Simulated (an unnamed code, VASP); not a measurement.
# Zr: VASP beside the unnamed code

The input INCAR:

```
SYSTEM = Zr
PREC = Accurate
ENCUT = 520
EDIFF = 1E-6
ISMEAR = 0
SIGMA = 0.15
LREAL = .FALSE.
LASPH = .TRUE.
NELM = 100
ALGO = Normal
ISIF = 2
LWAVE = .FALSE.
LCHARG = .FALSE.
GGA = PS
NBANDS = 12
```

The input KPOINTS:

```
regular mesh
0
G
  18 18 18
  0 0 0
```

File POSCAR:

```
Zr
1.0
    0.0000000000      2.0746000000      2.3452000000
    2.0746000000      0.0000000000      2.3452000000
    2.0746000000      2.0746000000      0.0000000000
Zr
1
Direct
    0.0000000000      0.0000000000      0.0000000000
```

Input for the unnamed code:

```yaml
crystal:
  lattice:
    - [0.0, 2.0746, 2.3452]
    - [2.0746, 0.0, 2.3452]
    - [2.0746, 2.0746, 0.0]
  atoms:
    - { symbol: Zr, position: [0.0, 0.0, 0.0] }
basis:
  ecutwfc: 420
kpoints:
  mp_grid: { grid: [18, 18, 18] }
hamiltonian:
  xc: pbesol
scf:
  occupations: { method: gaussian, width: 0.15 }
output:
  forces: true
  stress: true
  eigenvalues: true
```

Change from the starting cell: strain -0.080 along x and y, +0.040 along z, atoms carried along.

Alike in both runs: task single point; functional PBEsol; k mesh 18 × 18 × 18; occupations gaussian, width 0.15 eV; no spin polarisation.

|  | VASP | unnamed code |
| --- | --- | --- |
| version | VASP 6.6.1 | unnamed code |
| potentials or method | VASP PAW PBE potentials, release 64 (Zr_sv) | scalar-relativistic, plane waves, PAW |
| plane-wave cutoff (eV) | 520 | 420 |
| valence electrons in the cell | 12 | 12 |

VASP gave:

* gap on the k mesh at the Fermi level (eV): none
* pressure (GPa): 10.5
* traceless stress, the component that is largest in VASP (GPa): -1.69

Problem. Estimate the unnamed code's values.

Solution. gap on the k mesh at the Fermi level (eV): none; pressure (GPa): 10.3; traceless stress, the component that is largest in VASP (GPa): -1.66.

VASP's potentials were made for PBE, not for PBEsol. A gap of «none» marks a metal or a gap that the smearing closes. The functional is the same, so the differences come from potentials, cutoffs and numerics.
